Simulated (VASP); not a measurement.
## PaBr2: single point with PBEsol

PaBr2:

```
CELL_PARAMETERS angstrom
-1.75106 1.75106 6.72446
1.75106 -1.75106 6.72446
1.75106 1.75106 -6.72446
ATOMIC_POSITIONS crystal
Pa 0.00000 0.00000 0.00000
Br 0.37221 0.37221 0.00000
Br 0.62779 0.62779 0.00000
```

* Program: VASP 6.6.1
* Task: single point
* Functional: PBEsol
* Potentials or basis: VASP PAW PBE potentials, release 64 (Pa, Br)
* Cutoff: 520 eV
* k mesh: 6 × 6 × 6
* Occupations: gaussian, width 0.05 eV
* Spin: collinear spin
* Starting moments: [1.24, 0.0, 0.0] μB
* Dipole correction: no
* Further INCAR settings: ALGO = Normal; EDIFF = 1e-07; NBANDS = 24

* Pressure: -0.4 GPa
* Largest force: 0.007 eV/Å
* Net moment: 1.45 μB per cell
* Site moments: Pa +1.25; Br -0.01 μB
* Valence electrons inside the program's atomic spheres: Pa 10.70; Br 4.87

Forces in eV/Å, atoms in the order of the input:
```
Pa   0.000  0.000  0.000
Br   0.000  0.000 -0.007
Br   0.000  0.000  0.007
```

Stress tensor (GPa, compression positive):
```
-0.45  0.00  0.00
 0.00 -0.45  0.00
 0.00  0.00 -0.30
```

Levels at points of the mesh, in eV from the Fermi level:
Spin up:
| k point | band 11 | band 12 | band 13 | band 14 | band 15 | band 16 | band 17 | band 18 |
| --- | --- | --- | --- | --- | --- | --- | --- | --- |
| (0.00, 0.00, 0.00) | -4.16 | -4.16 | -2.51 | -0.49 | 0.06 | 0.21 | 0.21 | 0.41 |
| (0.50, 0.00, 0.00) | -4.76 | -4.23 | -1.45 | -0.18 | -0.07 | 0.10 | 0.44 | 0.87 |
| (0.50, 0.50, 0.00) | -5.79 | -4.47 | -0.15 | 0.04 | 0.05 | 0.67 | 0.76 | 0.77 |
| (0.50, 0.50, 0.50) | -4.30 | -4.30 | -2.52 | -0.47 | -0.21 | 0.20 | 0.20 | 0.41 |
Spin down:
```csv
k point,band 11,band 12,band 13,band 14,band 15,band 16
"(0.00, 0.00, 0.00)",-4.10,-4.10,-2.00,-0.06,0.51,0.79
"(0.50, 0.00, 0.00)",-4.70,-4.19,-0.96,0.33,0.55,0.75
"(0.50, 0.50, 0.00)",-5.74,-4.43,0.28,0.91,0.91,1.13
"(0.50, 0.50, 0.50)",-4.24,-4.24,-2.02,-0.04,0.22,0.77
```

Wall time 7.5 min on 1 thread of AMD EPYC 7R13 Processor (Zen 3), with other jobs on the host, peak memory 0.53 GiB.

Caveat: the PAW data sets were made with another functional, which shifts forces and pressure a little; spin-orbit coupling is left out, which moves the levels of the heavy elements.
